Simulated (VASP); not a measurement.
# Na (P6_3/mmc) in VASP: a series of runs

Runs on Na. Level: PBE+D3(BJ). Tasks: single point, relaxation of cell and atoms.

All numbers are computed with VASP 6.6.1; they aren't measurements. Logs are shortened: lines on timing, memory, paths and dates and some standing lists are left out, and cuts for length are marked.

### Step 1. The cell of the first run

It takes space group P6_3/mmc (No. 194, hexagonal). The conventional cell has a = 3.633 Å, b = 3.633 Å, c = 11.816 Å, α = 90.00°, β = 90.00°, γ = 120.00°. Within 4.8 Å of Na (site symmetry -3m) lie 12 Na at 3.62 to 3.63 Å. Within 4.8 Å of Na (site symmetry -6m2) lie 12 Na at 3.62 to 3.63 Å.

This isn't the form of Na at room conditions, which is bcc.

### Step 2. Single point, PBE+D3(BJ)

INCAR reads:

```
PREC = Accurate ; ENCUT = 520
EDIFF = 1E-6 ; ISMEAR = 0
SIGMA = 0.1 ; LREAL = False
LASPH = True ; NELM = 80
ALGO = Fast ; ISIF = 2
LWAVE = False ; LCHARG = False
GGA = PE ; IVDW = 12
NBANDS = 22
```

KPOINTS reads:

```
regular mesh
0
Gamma
  12 12 4
```

POSCAR reads:

```
Na
1.0
    3.6328242722      0.0000000000      0.0000000000
   -1.8164121361      3.1461181072      0.0000000000
    0.0000000000      0.0000000000     11.8164136361
Na
4
Direct
    0.0000000000      0.0000000000      0.0000000000
    0.3333333333      0.6666666667      0.2500000000
    0.0000000000      0.0000000000      0.5000000000
    0.6666666667      0.3333333333      0.7500000000
```

Potentials or basis: VASP PAW PBE potentials, release 64 (Na_pv).

Launch:

```
$ cat potpaw_PBE.64/Na_pv/POTCAR > POTCAR
$ mpirun -np 1 vasp_std > vasp.out
```

OUTCAR:

```text
PREC = Accurate
   ENCUT = 520
   EDIFF = 1E-6
   ISMEAR = 0
   LREAL = False
   LASPH = True
   NELM = 80
   ISIF = 2
   GGA = PE
   IVDW = 12
 IVDW          = 12

 ion  position               nearest neighbor table
   1  0.000  0.000  0.000-
   2  0.333  0.667  0.250-
   3  0.000  0.000  0.500-
   4  0.667  0.333  0.750-

  LATTYP: Found a hexagonal cell.
 ALAT       =     3.6328242722
 C/A-ratio  =     3.2526796648

  Lattice vectors:

 A1 = (   3.6328242722,   0.0000000000,   0.0000000000)
 A2 = (  -1.8164121361,   3.1461181072,   0.0000000000)
 A3 = (   0.0000000000,   0.0000000000,  11.8164136361)

Analysis of symmetry for initial positions (statically):
=====================================================================
 Subroutine PRICEL returns:
 Original cell was already a primitive cell.

 Routine SETGRP: Setting up the symmetry group for a
 hexagonal supercell.

 Subroutine GETGRP returns: Found 24 space group operations
 (whereof 12 operations were pure point group operations)
 out of a pool of 24 trial point group operations.

The static configuration has the point symmetry D_3d.
 The point group associated with its full space group is D_6h.

Analysis of symmetry for dynamics (positions and initial velocities):
=====================================================================
 Subroutine PRICEL returns:
 Original cell was already a primitive cell.

 Routine SETGRP: Setting up the symmetry group for a
 hexagonal supercell.

 Subroutine GETGRP returns: Found 24 space group operations
 (whereof 12 operations were pure point group operations)
 out of a pool of 24 trial point group operations.

The dynamic configuration has the point symmetry D_3d.
 The point group associated with its full space group is D_6h.

 Subroutine INISYM returns: Found 24 space group operations
 (whereof 12 operations are pure point group operations),
 and found     1 'primitive' translations

----------------------------------------------------------------------------------------

                                     Primitive cell

  volume of cell :     135.0533

  direct lattice vectors                    reciprocal lattice vectors
     3.632824272  0.000000000  0.000000000     0.275267925  0.158926011  0.000000000
    -1.816412136  3.146118107  0.000000000     0.000000000  0.317852021  0.000000000
     0.000000000  0.000000000 11.816413636     0.000000000  0.000000000  0.084628046

  length of vectors
     3.632824272  3.632824272 11.816413636     0.317852021  0.317852021  0.084628046

  position of ions in fractional coordinates (direct lattice)
     0.000000000  0.000000000  0.000000000
     0.333333333  0.666666667  0.250000000
     0.000000000  0.000000000  0.500000000
     0.666666667  0.333333333  0.750000000

  ion indices of the primitive-cell ions
   primitive index   ion index
                 1           1
                 2           2
                 3           3
                 4           4

----------------------------------------------------------------------------------------

 KPOINTS: regular mesh

Automatic generation of k-mesh.
 Grid dimensions read from file:
 generate k-points for:   12   12    4

 Generating k-lattice:

  Cartesian coordinates                     Fractional coordinates (reciprocal lattice)
     0.022938994  0.013243834  0.000000000     0.083333333  0.000000000  0.000000000
     0.000000000  0.026487668  0.000000000     0.000000000  0.083333333  0.000000000
     0.000000000  0.000000000  0.021157012     0.000000000  0.000000000  0.250000000

  Length of vectors
     0.026487668  0.026487668  0.021157012

  Shift w.r.t. Gamma in fractional coordinates (k-lattice)
     0.000000000  0.000000000  0.000000000

 Subroutine IBZKPT returns following result:
 ===========================================

 Found     57 irreducible k-points:

 Following reciprocal coordinates:
            Coordinates               Weight
  0.000000  0.000000  0.000000      1.000000
  0.083333  0.000000  0.000000      6.000000
  0.166667  0.000000  0.000000      6.000000
  0.250000  0.000000  0.000000      6.000000
  0.333333  0.000000  0.000000      6.000000
  0.416667  0.000000  0.000000      6.000000
[... 16 lines left out ...]
  0.250000  0.000000  0.250000     12.000000
  0.333333  0.000000  0.250000     12.000000
 [... further k-points ...]
   k-points           NKPTS =     57   k-points in BZ     NKDIM =     57   number of bands    NBANDS=     22
   number of dos      NEDOS =    301   number of ions     NIONS =      4
   total plane-waves  NPLWV =  70560
   dimension x,y,z NGX =    28 NGY =   28 NGZ =   90
   dimension x,y,z NGXF=    56 NGYF=   56 NGZF=  180
   ions per type =               4
   NGX,Y,Z   is equivalent  to a cutoff of  12.81, 12.81, 12.66 a.u.
   NGXF,Y,Z  is equivalent  to a cutoff of  25.63, 25.63, 25.32 a.u.
 SYSTEM =  unknown system
   PREC   = accura    normal or accurate (medium, high low for compatibility)
   ISTART =      0    job   : 0-new  1-cont  2-samecut
   ICHARG =      2    charge: 1-file 2-atom 10-const
   ISPIN  =      1    spin polarized calculation?
   LNONCOLLINEAR =      F non collinear calculations
   LSORBIT =      F    spin-orbit coupling
   LASPH  =      T    aspherical Exc in radial PAW
   ENCUT  =  520.0 eV  38.22 Ry    6.18 a.u.   6.75  6.75 21.97*2*pi/ulx,y,z
   NELM   =     80;   NELMIN=  2; NELMDL= -5     # of ELM steps
   EDIFF  = 0.1E-05   stopping-criterion for ELM
   LREAL  =      F    real-space projection
   EDIFFG = 0.1E-04   stopping-criterion for IOM
   NSW    =      0    number of steps for IOM
   IBRION =     -1    ionic relax: 0-MD 1-quasi-New 2-CG
   NFREE  =      0    steps in history (QN), initial steepest desc. (CG)
   ISIF   =      2    stress and relaxation
   ISYM   =      2    0-nonsym 1-usesym 2-fastsym
   POTIM  = 0.5000    time-step for ionic-motion
   TEBEG  =    0.0;   TEEND  =   0.0 temperature during run
   PSTRESS=    0.0 pullay stress
   NELECT =      28.0000    total number of electrons
   NUPDOWN=      -1.0000    fix difference up-down
   EMIN   =  10.00;   EMAX   =-10.00  energy-range for DOS
   EFERMI =   0.00;   METHOD = LEGACY
   ISMEAR =     0;   SIGMA  =   0.10  broadening in eV -4-tet -1-fermi 0-gaus
   EFERMI_NEDOS =   21; number of points for ismear=-14 and -15
   IALGO  =     68    algorithm
   IMIX   =      4    mixing-type and parameters
     AMIX     =   0.40;   BMIX     =  1.00
     AMIX_MAG =   1.60;   BMIX_MAG =  1.00
  volume/ion in A,a.u.               =      33.76       227.85
  Fermi-wavevector in a.u.,A,eV,Ry     =   0.968930  1.831013 12.773499  0.938826
  Thomas-Fermi vector in A             =   2.098941
   LORBIT       =      0    0 simple, 1 ext, 2 COOP (PROOUT), +10 PAW based schemes
   GGA     = PE    functional components
   LHFCALC =     F    Hartree Fock is set to
   AEXX    =    0.0000 exact exchange contribution
   IVDW    =    12    specifies the selected vdW correction
   LEPSILON=     F    determine dielectric tensor
   LRPA    =     F    only Hartree local field effects (RPA)
 non-spin polarized calculation
 RMM-DIIS sequential band-by-band and
 Gauss-broadening in eV      SIGMA  =   0.10
  energy-cutoff  :      520.00
  volume of cell :      135.05
 maximum number of plane-waves:      3668
 NGX is ok and might be reduce to    28
   NGX = 13   NGY = 13   NGZ = 43

 number of electron      28.0000011 magnetization

 Free energy of the ion-electron system (eV)
  ---------------------------------------------------
  ext. energy  EPLUGINS =         0.00000000
  ---------------------------------------------------
  free energy    TOTEN  =        -5.22535363 eV

  energy without entropy =       -5.21892956  energy(sigma->0) =       -5.22214159

 E-fermi :   0.6030     XC(G=0):  -6.7505

 val. band max:        0.5890449364   @ k =   0.2500   0.2500   0.2500
 cond. band min:       0.6676454296   @ k =   0.4167   0.0833   0.5000
 fundamental gap:      0.0786004932
 Fermi energy:         0.6030010910

 k-point     1 :       0.0000    0.0000    0.0000
  band No.  band energies     occupation
      1     -24.2683      2.00000
      2     -24.2439      2.00000
      3     -24.2435      2.00000
      4     -24.2257      2.00000
      5     -24.2257      2.00000
      6     -24.2223      2.00000
[... 14 lines left out ...]
     21      11.1457      0.00000
     22      11.3766      0.00000

 k-point     2 :       0.0833    0.0000    0.0000
  band No.  band energies     occupation
      1     -24.2672      2.00000
      2     -24.2442      2.00000
      3     -24.2439      2.00000
      4     -24.2280      2.00000
      5     -24.2264      2.00000
      6     -24.2241      2.00000
[... 14 lines left out ...]
     21      10.1203      0.00000
     22      10.2428      0.00000

 k-point     3 :       0.1667    0.0000    0.0000
  band No.  band energies     occupation
      1     -24.2640      2.00000
      2     -24.2459      2.00000
      3     -24.2457      2.00000
      4     -24.2344      2.00000
      5     -24.2294      2.00000
      6     -24.2285      2.00000
[... 14 lines left out ...]
     21       8.2944      0.00000
     22       8.3639      0.00000
[... 476 lines left out ...]
 k-point    23 :       0.2500    0.0000    0.2500
  band No.  band energies     occupation
      1     -24.2590      2.00000
      2     -24.2541      2.00000
      3     -24.2470      2.00000
      4     -24.2411      2.00000
      5     -24.2402      2.00000
      6     -24.2345      2.00000
[... 14 lines left out ...]
     21       6.9447      0.00000
     22       8.2201      0.00000

 k-point    24 :       0.3333    0.0000    0.2500
  band No.  band energies     occupation
      1     -24.2595      2.00000
      2     -24.2562      2.00000
      3     -24.2555      2.00000
      4     -24.2494      2.00000
      5     -24.2461      2.00000
      6     -24.2366      2.00000
[... 14 lines left out ...]
     21       6.6038      0.00000
     22       6.7736      0.00000

 [... further k-points ...]

------------------------ aborting loop because EDIFF is reached ----------------------------------------

 Edisp (eV)   -0.67357

 E8    (eV) :    -0.3275

  FORCE on cell =-STRESS in cart. coord.  units (eV):
  Direction    XX          YY          ZZ          XY          YZ          ZX
  --------------------------------------------------------------------------------------
  -------------------------------------------------------------------------------------
  Total       0.04874     0.04874     0.01489     0.00000     0.00000    -0.00000
  in kB       0.57822     0.57822     0.17666     0.00000     0.00000    -0.00000
  external pressure =        0.44 kB  Pullay stress =        0.00 kB

 VOLUME and BASIS-vectors are now :
 -----------------------------------------------------------------------------
  energy-cutoff  :      520.00
  volume of cell :      135.05
      direct lattice vectors                 reciprocal lattice vectors
     3.632824272  0.000000000  0.000000000     0.275267925  0.158926011  0.000000000
    -1.816412136  3.146118107  0.000000000     0.000000000  0.317852021  0.000000000
     0.000000000  0.000000000 11.816413636     0.000000000  0.000000000  0.084628046

 POSITION                                       TOTAL-FORCE (eV/Angst)
 -----------------------------------------------------------------------------------
      0.00000      0.00000      0.00000        -0.000000     -0.000000      0.000000
     -0.00000      2.09741      2.95410         0.000000      0.000000     -0.000000
      0.00000      0.00000      5.90821         0.000000     -0.000000      0.000000
      1.81641      1.04871      8.86231        -0.000000      0.000000      0.000000
 -----------------------------------------------------------------------------------
    total drift:                                0.000000     -0.000000      0.000000

  FREE ENERGIE OF THE ION-ELECTRON SYSTEM (eV)
  ---------------------------------------------------
  free  energy   TOTEN  =        -5.8989264020 eV

  energy  without entropy=       -5.8925023334  energy(sigma->0) =       -5.89571437
```

Run time: 74 s. Hardware: 1 thread of Intel Xeon 6975P-C (Granite Rapids), shared host; peak memory 0.3 GiB.

Results:

* Free energy: -5.8989 eV
* Pressure: 0.0 GPa
* Band gap on the k mesh: zero (bands 14 and 15 overlap by 3.92 eV)
* Dispersion energy per atom: -0.168 eV

Levels at points of the mesh, in eV from the Fermi level:
```
           k point  band 12  band 13  band 14  band 15  band 16  band 17
(0.00, 0.00, 0.00)   -24.82    -3.47    -2.37    -2.37     0.59     1.09
(0.50, 0.00, 0.00)   -24.83     0.27     0.35     1.11     1.22     1.56
(0.00, 0.00, 0.50)   -24.82    -3.19    -3.19    -1.02    -1.02     3.17
(0.50, 0.00, 0.50)   -24.83     0.47     0.47     0.68     0.68     2.56
```

### Step 3. Relaxation of cell and atoms, PBE+D3(BJ)

This run uses another cell than the first one, of 31.09 Å³/atom.

INCAR reads:

```
SYSTEM = Na
  PREC = Accurate
  ENCUT = 600
  EDIFF = 1E-7
  ISMEAR = 0
  SIGMA = 0.1
  LREAL = .FALSE.
  LASPH = .TRUE.
  NELM = 60
  ALGO = Fast
  ISIF = 3
  LWAVE = .FALSE.
  LCHARG = .FALSE.
  GGA = PE
  IVDW = 12
  IBRION = 2
  NSW = 80
  EDIFFG = -0.01
```

KPOINTS reads:

```
Automatic mesh
0
G
  12 12 4
  0 0 0
```

POSCAR reads:

```
Na
1.0
    3.5213208989      0.0000000000      0.0000000000
   -1.7606604495      3.0495533533      0.0000000000
    0.0000000000      0.0000000000     11.5821621851
Na
4
Direct
    0.0000000000      0.0000000000      0.0000000000
    0.3333333333      0.6666666667      0.2500000000
    0.0000000000      0.0000000000      0.5000000000
    0.6666666667      0.3333333333      0.7500000000
```

Potentials or basis: VASP PAW PBE potentials, release 64 (Na_pv).

Launch:

```
$ cat potpaw_PBE.64/Na_pv/POTCAR > POTCAR
$ mpirun -np 1 vasp_std > vasp.out
```

Run time: 6.9 min. Hardware: 1 thread of Intel Xeon 6975P-C (Granite Rapids), shared host; peak memory 0.33 GiB.

It converged, with:

```yaml
Free_energy: -5.8988 eV
Relaxed_volume: 34.07 Å³/atom
Relaxed_cell: a = 3.645 Å, b = 3.645 Å, c = 11.845 Å, α = 90.00°, β = 90.00°, γ = 120.00°
Space_group_after_relaxing_to_0.1_Å: P6_3/mmc (No. 194)
Energy_gained_by_relaxing: 8.2 meV/atom
Ionic_steps: 9
Pressure_after_relaxing: 0.0 GPa
Band_gap_on_the_k_mesh: zero (bands 14 and 15 overlap by 3.90 eV)
Dispersion_energy_per_atom: -0.167 eV
```

Step by step:
```csv
step,energy change (eV),largest force (eV/Å),pressure (GPa),volume (Å³)
1,0.0000,0.0000,0.94,124.37
2,-0.0164,0.0000,0.61,127.69
3,-0.0300,0.0000,0.19,132.63
4,-0.0324,0.0000,0.06,135.05
5,-0.0327,0.0000,-0.04,136.62
6,-0.0327,0.0000,0.02,136.10
7,-0.0327,0.0000,-0.02,136.34
8,-0.0328,0.0000,-0.01,136.32
9,-0.0328,0.0000,-0.01,136.29
```

Final structure:
```
Na
1.0
     3.64496    0.00000    0.00000
    -1.82248    3.15663    0.00000
     0.00000    0.00000   11.84501
Na
4
Direct
  0.00000 0.00000 0.00000
  0.33333 0.66667 0.25000
  0.00000 0.00000 0.50000
  0.66667 0.33333 0.75000
```

Levels at points of the mesh, in eV from the Fermi level:
```tsv
k point	band 10	band 11	band 12	band 13	band 14	band 15	band 16	band 17	band 18
(0.00, 0.00, 0.00)	-24.83	-24.83	-24.83	-3.45	-2.35	-2.35	0.60	1.09	5.88
(0.50, 0.00, 0.00)	-24.84	-24.84	-24.83	0.27	0.34	1.11	1.21	1.55	1.64
(0.00, 0.00, 0.50)	-24.83	-24.83	-24.83	-3.17	-3.17	-1.01	-1.01	3.16	3.16
(0.50, 0.00, 0.50)	-24.84	-24.84	-24.84	0.47	0.47	0.67	0.67	2.55	2.55
```
